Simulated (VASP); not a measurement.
# Ni (Fd-3m) in VASP: further runs

The runs below take Ni through single point, with r2SCAN.

Everything below comes from runs of VASP 6.6.1. Logs are shortened: lines on timing, memory, paths and dates and some standing lists are left out, and cuts for length are marked.

## (1) The cell of the first run

It takes space group Fd-3m (No. 227, cubic). Conventional cell: a = 5.092 Å, b = 5.092 Å, c = 5.092 Å, α = 90.00°, β = 90.00°, γ = 90.00°. Ni (site symmetry -43m) has 4 Ni at 2.21 Å within 2.9 Å.

This isn't the form of Ni at room conditions, which is fcc.

## (2) Single point, r2SCAN, collinear spin, ferromagnetic start (16.51 Å³/atom)

File POSCAR:

```
Ni
1.0
    0.0000000000      2.5461732853      2.5461732853
    2.5461732853      0.0000000000      2.5461732853
    2.5461732853      2.5461732853      0.0000000000
Ni
2
Direct
    0.1250000000      0.1250000000      0.1250000000
    0.8750000000      0.8750000000      0.8750000000
```

File INCAR.step1:

```
ALGO = Normal
EDIFF = 1E-4
ENCUT = 520
GGA = PE
ISMEAR = -1
ISPIN = 2
LASPH = T
LCHARG = F
LMAXMIX = 4
LREAL = F
LWAVE = T
MAGMOM = 0.93 0.93
NBANDS = 21
NELM = 150
PREC = Accurate
SIGMA = 0.05
```

File INCAR.step2:

```
ALGO = Normal
EDIFF = 1E-6
ENCUT = 520
ISIF = 2
ISMEAR = -1
ISPIN = 2
ISTART = 1
LASPH = T
LCHARG = T
LELF = T
LMAXMIX = 4
LMIXTAU = T
LORBIT = 11
LREAL = F
LVHAR = T
LWAVE = F
MAGMOM = 0.93 0.93
METAGGA = R2SCAN
NBANDS = 21
NELM = 150
PREC = Accurate
SIGMA = 0.05
```

File KPOINTS:

```
k-points
0
Gamma
  12 12 12
```

Potentials or basis: VASP PAW PBE potentials, release 64 (Ni).

The run is started by

```
> cat potpaw_PBE.64/Ni/POTCAR > POTCAR
> cp INCAR.step1 INCAR
> mpirun -np 1 vasp_std > vasp.out
> cp INCAR.step2 INCAR
> mpirun -np 1 vasp_std > vasp.out
```

OUTCAR:

```text
EDIFF = 1E-6
   ENCUT = 520
   ISIF = 2
   ISMEAR = -1
   ISPIN = 2
   ISTART = 1
   LASPH = T
   LORBIT = 11
   LREAL = F
   METAGGA = R2SCAN
   NELM = 150
   PREC = Accurate

 ion  position               nearest neighbor table
   1  0.125  0.125  0.125-   2 2.21   2 2.21   2 2.21   2 2.21
   2  0.875  0.875  0.875-   1 2.21   1 2.21   1 2.21   1 2.21

  LATTYP: Found a face centered cubic cell.
 ALAT       =     5.0923465706

  Lattice vectors:

 A1 = (   0.0000000000,   2.5461732853,   2.5461732853)
 A2 = (   2.5461732853,   0.0000000000,   2.5461732853)
 A3 = (   2.5461732853,   2.5461732853,   0.0000000000)

Analysis of symmetry for initial positions (statically):
=====================================================================
 Subroutine PRICEL returns:
 Original cell was already a primitive cell.

 Routine SETGRP: Setting up the symmetry group for a
 face centered cubic supercell.

 Subroutine GETGRP returns: Found 48 space group operations
 (whereof 12 operations were pure point group operations)
 out of a pool of 48 trial point group operations.

The static configuration has the point symmetry D_3d.
 The point group associated with its full space group is O_h .

Analysis of symmetry for dynamics (positions and initial velocities):
=====================================================================
 Subroutine PRICEL returns:
 Original cell was already a primitive cell.

 Routine SETGRP: Setting up the symmetry group for a
 face centered cubic supercell.

 Subroutine GETGRP returns: Found 48 space group operations
 (whereof 12 operations were pure point group operations)
 out of a pool of 48 trial point group operations.

The dynamic configuration has the point symmetry D_3d.
 The point group associated with its full space group is O_h .

Analysis of structural, dynamic, and magnetic symmetry:
=====================================================================
 Subroutine PRICEL returns:
 Original cell was already a primitive cell.

 Routine SETGRP: Setting up the symmetry group for a
 face centered cubic supercell.

 Subroutine GETGRP returns: Found 48 space group operations
 (whereof 12 operations were pure point group operations)
 out of a pool of 48 trial point group operations.

The overall configuration has the point symmetry D_3d.
 The point group associated with its full space group is O_h .

 Subroutine INISYM returns: Found 48 space group operations
 (whereof 12 operations are pure point group operations),
 and found     1 'primitive' translations

----------------------------------------------------------------------------------------

                                     Primitive cell

  volume of cell :      33.0137

  direct lattice vectors                    reciprocal lattice vectors
     0.000000000  2.546173285  2.546173285    -0.196373123  0.196373123  0.196373123
     2.546173285  0.000000000  2.546173285     0.196373123 -0.196373123  0.196373123
     2.546173285  2.546173285  0.000000000     0.196373123  0.196373123 -0.196373123

  length of vectors
     3.600832792  3.600832792  3.600832792     0.340128226  0.340128226  0.340128226

  position of ions in fractional coordinates (direct lattice)
     0.125000000  0.125000000  0.125000000
     0.875000000  0.875000000  0.875000000

  ion indices of the primitive-cell ions
   primitive index   ion index
                 1           1
                 2           2

----------------------------------------------------------------------------------------

 KPOINTS: k-points

Automatic generation of k-mesh.
 Grid dimensions read from file:
 generate k-points for:   12   12   12

 Generating k-lattice:

  Cartesian coordinates                     Fractional coordinates (reciprocal lattice)
    -0.016364427  0.016364427  0.016364427     0.083333333  0.000000000  0.000000000
     0.016364427 -0.016364427  0.016364427     0.000000000  0.083333333  0.000000000
     0.016364427  0.016364427 -0.016364427     0.000000000  0.000000000  0.083333333

  Length of vectors
     0.028344019  0.028344019  0.028344019

  Shift w.r.t. Gamma in fractional coordinates (k-lattice)
     0.000000000  0.000000000  0.000000000

 Subroutine IBZKPT returns following result:
 ===========================================

 Found     72 irreducible k-points:

 Following reciprocal coordinates:
            Coordinates               Weight
  0.000000  0.000000  0.000000      1.000000
  0.083333  0.000000  0.000000      8.000000
  0.166667  0.000000  0.000000      8.000000
  0.250000  0.000000  0.000000      8.000000
  0.333333  0.000000  0.000000      8.000000
  0.416667  0.000000  0.000000      8.000000
[... 16 lines left out ...]
  0.500000  0.166667  0.000000     24.000000
 -0.416667  0.166667  0.000000     24.000000
 [... further k-points ...]
   k-points           NKPTS =     72   k-points in BZ     NKDIM =     72   number of bands    NBANDS=     21
[... 88 lines left out ...]
      2       0.9811      1.00000
      3       0.9812      1.00000
      4       1.0703      1.00000
      5       1.2280      1.00000
      6       1.2281      1.00000
[... 13 lines left out ...]
     20      21.6186      0.00000
     21      21.6186      0.00000

 k-point     3 :       0.1667    0.0000    0.0000
  band No.  band energies     occupation
      1      -1.6074      1.00000
      2       0.9173      1.00000
      3       0.9173      1.00000
      4       1.0915      1.00000
      5       1.3469      1.00000
      6       1.3470      1.00000
[... 13 lines left out ...]
     20      20.9413      0.00000
     21      22.2452      0.00000
[... 457 lines left out ...]
 k-point    23 :       0.5000    0.1667    0.0000
  band No.  band energies     occupation
      1       0.7074      1.00000
      2       0.7335      1.00000
      3       1.0308      1.00000
      4       1.1447      1.00000
      5       1.4958      1.00000
      6       1.5227      1.00000
[... 13 lines left out ...]
     20      26.6084      0.00000
     21      27.5591      0.00000

 k-point    24 :      -0.4167    0.1667    0.0000
  band No.  band energies     occupation
      1       0.6692      1.00000
      2       0.9143      1.00000
      3       0.9439      1.00000
      4       1.1553      1.00000
      5       1.4106      1.00000
      6       1.5753      1.00000
[... 13 lines left out ...]
     20      24.5921      0.00000
     21      25.6841      0.00000

 [... further k-points ...]

 spin component 2

 k-point     1 :       0.0000    0.0000    0.0000
  band No.  band energies     occupation
      1      -2.2545      1.00000
      2       2.0304      1.00000
      3       2.0304      1.00000
      4       2.2124      1.00000
      5       2.2125      1.00000
      6       2.2125      1.00000
[... 13 lines left out ...]
     20      22.4059      0.00000
     21      22.4059      0.00000

 k-point     2 :       0.0833    0.0000    0.0000
  band No.  band energies     occupation
      1      -2.1257      1.00000
      2       1.9831      1.00000
      3       1.9831      1.00000
      4       2.2185      1.00000
      5       2.2882      1.00000
      6       2.2883      1.00000
[... 13 lines left out ...]
     20      21.7144      0.00000
     21      21.7144      0.00000

 k-point     3 :       0.1667    0.0000    0.0000
  band No.  band energies     occupation
      1      -1.7455      1.00000
      2       1.9350      1.00000
      3       1.9350      1.00000
      4       2.2407      1.00000
      5       2.4060      1.00000
      6       2.4061      1.00000
[... 13 lines left out ...]
     20      21.0469      0.00000
     21      22.4345      0.00000
[... 457 lines left out ...]
 k-point    23 :       0.5000    0.1667    0.0000
  band No.  band energies     occupation
      1       1.0064      1.00000
      2       1.7625      1.00000
      3       2.1842      1.00000
      4       2.2020      1.00000
      5       2.4853      1.00000
      6       2.5528      1.00000
[... 13 lines left out ...]
     20      26.7108      0.00000
     21      27.7616      0.00000

 k-point    24 :      -0.4167    0.1667    0.0000
  band No.  band energies     occupation
      1       1.1194      1.00000
      2       1.8879      1.00000
      3       2.0645      1.00000
      4       2.1300      1.00000
      5       2.4786      1.00000
      6       2.6035      1.00000
[... 13 lines left out ...]
     20      24.7186      0.00000
     21      25.8728      0.00000

 [... further k-points ...]

------------------------ aborting loop because EDIFF is reached ----------------------------------------

  FORCE on cell =-STRESS in cart. coord.  units (eV):
  Direction    XX          YY          ZZ          XY          YZ          ZX
  --------------------------------------------------------------------------------------
  -------------------------------------------------------------------------------------
  Total       -0.7402207     -0.7402207     -0.7402207     -0.0000000      0.0000000      0.0000000
  in kB      -35.9234414    -35.9234414    -35.9234414     -0.0000000      0.0000000      0.0000000
  external PRESSURE =     -35.9234414 kB  Pullay stress =       0.0000000 kB

 VOLUME and BASIS-vectors are now :
 -----------------------------------------------------------------------------
  energy-cutoff  :      520.00
  volume of cell :       33.01
      direct lattice vectors                 reciprocal lattice vectors
     0.000000000  2.546173285  2.546173285    -0.196373123  0.196373123  0.196373123
     2.546173285  0.000000000  2.546173285     0.196373123 -0.196373123  0.196373123
     2.546173285  2.546173285  0.000000000     0.196373123  0.196373123 -0.196373123

 POSITION                                       TOTAL-FORCE (eV/Angst)
 -----------------------------------------------------------------------------------
      0.63654      0.63654      0.63654         0.000000      0.000000     -0.000000
      4.45580      4.45580      4.45580        -0.000000     -0.000000      0.000000
 -----------------------------------------------------------------------------------
    total drift:                                0.000000      0.000000     -0.000000

  FREE ENERGIE OF THE ION-ELECTRON SYSTEM (eV)
  ---------------------------------------------------
  free  energy   TOTEN  =       -21.3764997549 eV

  energy  without entropy=      -21.3502174773  energy(sigma->0) =      -21.36335862

 total charge

# of ion       s       p       d       tot
------------------------------------------
    1        0.562   0.359   8.336   9.257
    2        0.562   0.359   8.336   9.257
--------------------------------------------------
tot          1.124   0.717  16.673  18.514

 magnetization (x)

# of ion       s       p       d       tot
------------------------------------------
    1       -0.024  -0.033   0.919   0.861
    2       -0.024  -0.033   0.919   0.861
--------------------------------------------------
tot         -0.048  -0.066   1.837   1.723
```

Run time: 2.9 min. Hardware: 1 thread of Intel Xeon 6975P-C (Granite Rapids), shared host; peak memory 0.22 GiB.

What came out:

```yaml
Free_energy: -21.3765 eV
Pressure: -3.6 GPa
Net_moment: 1.70 μB per cell
Site_moments: Ni +0.86 μB
Valence_electrons_inside_the_program's_atomic_spheres: Ni 9.26
```

Levels at points of the mesh, in eV from the Fermi level:
Spin up:
```tsv
k point	band 8	band 9	band 10	band 11	band 12	band 13	band 14	band 15
(0.00, 0.00, 0.00)	-2.20	-2.20	-1.20	-1.20	11.91	11.91	11.91	12.45
(0.50, 0.00, 0.00)	-1.82	-1.58	-1.41	-1.41	-0.01	8.67	8.67	12.65
(0.50, 0.50, 0.00)	-2.35	-1.31	-1.31	0.75	0.75	4.50	4.50	9.41
```
Spin down:
```
           k point  band 6  band 7  band 8  band 9  band 10  band 11  band 12  band 13
(0.00, 0.00, 0.00)   -2.52   -0.83   -0.83   -0.83    -0.03    -0.03    12.07    12.07
(0.50, 0.00, 0.00)   -2.41   -1.68   -0.74   -0.74     0.06     0.06     1.15     8.73
(0.50, 0.50, 0.00)   -2.25   -1.30   -1.30    0.24     0.24     1.42     1.42     4.41
```

Caveat: the cell stands under tension; the PAW data sets were made with another functional, which shifts forces and pressure a little.

## (3) Single point, r2SCAN, collinear spin, ferromagnetic start (17.14 Å³/atom)

This run uses another cell than the first one, of 17.14 Å³/atom.

File POSCAR:

```
Ni
1.0
    0.0000000000      2.5784067487      2.5784067487
    2.5784067487      0.0000000000      2.5784067487
    2.5784067487      2.5784067487      0.0000000000
Ni
2
Direct
    0.1250000000      0.1250000000      0.1250000000
    0.8750000000      0.8750000000      0.8750000000
```

File INCAR.step1:

```
SYSTEM = Ni
PREC = Accurate
ENCUT = 520
ISMEAR = -1
SIGMA = 0.05
LREAL = .FALSE.
LASPH = .TRUE.
NELM = 150
ISPIN = 2
MAGMOM = 0.93 0.93
LMAXMIX = 4
NBANDS = 21
GGA = PE
ALGO = Normal
EDIFF = 1E-4
LWAVE = .TRUE.
LCHARG = .FALSE.
```

File INCAR.step2:

```
SYSTEM = Ni
PREC = Accurate
ENCUT = 520
EDIFF = 1E-7
ISMEAR = -1
SIGMA = 0.05
LREAL = .FALSE.
LASPH = .TRUE.
NELM = 150
ALGO = Normal
ISIF = 2
LWAVE = .FALSE.
LCHARG = .TRUE.
ISPIN = 2
MAGMOM = 0.93 0.93
LORBIT = 11
LMAXMIX = 4
METAGGA = R2SCAN
LMIXTAU = .TRUE.
LELF = .TRUE.
LVHAR = .TRUE.
NBANDS = 21
ISTART = 1
```

File KPOINTS:

```
regular mesh
0
G
  12 12 12
  0 0 0
```

Potentials or basis: VASP PAW PBE potentials, release 64 (Ni).

The run is started by

```
> cat potpaw_PBE.64/Ni/POTCAR > POTCAR
> cp INCAR.step1 INCAR
> mpirun -np 1 vasp_std > vasp.out
> cp INCAR.step2 INCAR
> mpirun -np 1 vasp_std > vasp.out
```

It took 3.4 min on 1 thread of Intel Xeon 6975P-C (Granite Rapids), shared host; peak memory 0.23 GiB.

It converged, with:

```yaml
Free_energy: -21.3370 eV
Pressure: -6.3 GPa
Net_moment: 1.73 μB per cell
Site_moments: Ni +0.88 μB
Valence_electrons_inside_the_program's_atomic_spheres: Ni 9.21
```

Levels at points of the mesh, in eV from the Fermi level:
Spin up:
| k point | band 9 | band 10 | band 11 | band 12 | band 13 | band 14 |
| --- | --- | --- | --- | --- | --- | --- |
| (0.00, 0.00, 0.00) | -2.19 | -1.22 | -1.22 | 11.55 | 11.55 | 11.55 |
| (0.50, 0.00, 0.00) | -1.49 | -1.45 | -1.45 | -0.10 | 8.41 | 8.41 |
| (0.50, 0.50, 0.00) | -1.35 | -1.35 | 0.68 | 0.68 | 4.41 | 4.41 |
Spin down:
```csv
k point,band 6,band 7,band 8,band 9,band 10,band 11,band 12,band 13
"(0.00, 0.00, 0.00)",-2.39,-0.76,-0.76,-0.76,-0.07,-0.07,11.70,11.70
"(0.50, 0.00, 0.00)",-2.27,-1.60,-0.74,-0.74,0.07,0.07,1.11,8.47
"(0.50, 0.50, 0.00)",-2.20,-1.27,-1.27,0.25,0.25,1.35,1.35,4.32
```

Caveat: the cell stands under tension; the PAW data sets were made with another functional, which shifts forces and pressure a little.

## (4) Single point, r2SCAN, collinear spin, ferromagnetic start (17.78 Å³/atom)

This run uses another cell than the first one, of 17.78 Å³/atom.

File POSCAR:

```
Ni
1.0
    0.0000000000      2.6098538327      2.6098538327
    2.6098538327      0.0000000000      2.6098538327
    2.6098538327      2.6098538327      0.0000000000
Ni
2
Direct
    0.1250000000      0.1250000000      0.1250000000
    0.8750000000      0.8750000000      0.8750000000
```

File INCAR.step1:

```
SYSTEM = Ni
ALGO = Normal ; EDIFF = 1E-4
ENCUT = 520 ; GGA = PE
ISMEAR = -1 ; ISPIN = 2
LASPH = .True. ; LCHARG = .False.
LMAXMIX = 4 ; LREAL = .False.
LWAVE = .True. ; MAGMOM = 0.93 0.93
NBANDS = 21 ; NELM = 150
PREC = Accurate ; SIGMA = 0.05
```

File INCAR.step2:

```
SYSTEM = Ni
ALGO = Normal ; EDIFF = 1E-6
ENCUT = 520 ; ISIF = 2
ISMEAR = -1 ; ISPIN = 2
ISTART = 1 ; LASPH = .True.
LCHARG = .False. ; LMAXMIX = 4
LMIXTAU = .True. ; LORBIT = 11
LREAL = .False. ; LWAVE = .False.
MAGMOM = 0.93 0.93 ; METAGGA = R2SCAN
NBANDS = 21 ; NELM = 150
PREC = Accurate ; SIGMA = 0.05
```

File KPOINTS:

```
k-points
0
Gamma
  12 12 12
  0 0 0
```

The run is started by

```
> cat potpaw_PBE.64/Ni/POTCAR > POTCAR
> cp INCAR.step1 INCAR
> mpirun -np 1 vasp_std > vasp.out
> cp INCAR.step2 INCAR
> mpirun -np 1 vasp_std > vasp.out
```

Wall time 2.8 min (1 thread of Intel Xeon 6975P-C (Granite Rapids), shared host); peak memory 0.22 GiB.

Results (log left out):

```yaml
Free_energy: -21.2785 eV
Pressure: -8.4 GPa
Net_moment: 1.77 μB per cell
Site_moments: Ni +0.90 μB
Valence_electrons_inside_the_program's_atomic_spheres: Ni 9.17
```

Levels at points of the mesh, in eV from the Fermi level:
Spin up:
| k point | band 9 | band 10 | band 11 | band 12 | band 13 | band 14 |
| --- | --- | --- | --- | --- | --- | --- |
| (0.00, 0.00, 0.00) | -2.19 | -1.23 | -1.23 | 11.21 | 11.21 | 11.21 |
| (0.50, 0.00, 0.00) | -1.48 | -1.48 | -1.40 | -0.18 | 8.17 | 8.17 |
| (0.50, 0.50, 0.00) | -1.40 | -1.40 | 0.62 | 0.62 | 4.33 | 4.33 |
Spin down:
```
           k point  band 7  band 8  band 9  band 10  band 11  band 12
(0.00, 0.00, 0.00)   -0.70   -0.70   -0.70    -0.11    -0.11    11.36
(0.50, 0.00, 0.00)   -1.53   -0.74   -0.74     0.08     0.08     1.07
(0.50, 0.50, 0.00)   -1.25   -1.25    0.26     0.26     1.29     1.29
```

Caveat: the cell stands under tension; the PAW data sets were made with another functional, which shifts forces and pressure a little.

## (5) The runs side by side

| cell | gap on the mesh (eV) | pressure (GPa) | moment (μB) |
| --- | --- | --- | --- |
| a = 3.601 Å, angles 60.0°, 2 atoms | none | -3.6 | 1.70 |
| a = 3.646 Å, angles 60.0°, 2 atoms | none | -6.3 | 1.73 |
| a = 3.691 Å, angles 60.0°, 2 atoms | none | -8.4 | 1.77 |

Alike in all rows: task single point; level r2SCAN; potentials or basis VASP PAW PBE potentials, release 64 (Ni); spin collinear, ferromagnetic start; k mesh 12 × 12 × 12; cutoff (eV) 520; smearing fermi-dirac 0.05 eV.

Caveats: the cell stands under tension; the PAW data sets were made with another functional, which shifts forces and pressure a little.

Total energies depend on the potentials used, so only differences within one code and one set of settings carry meaning.
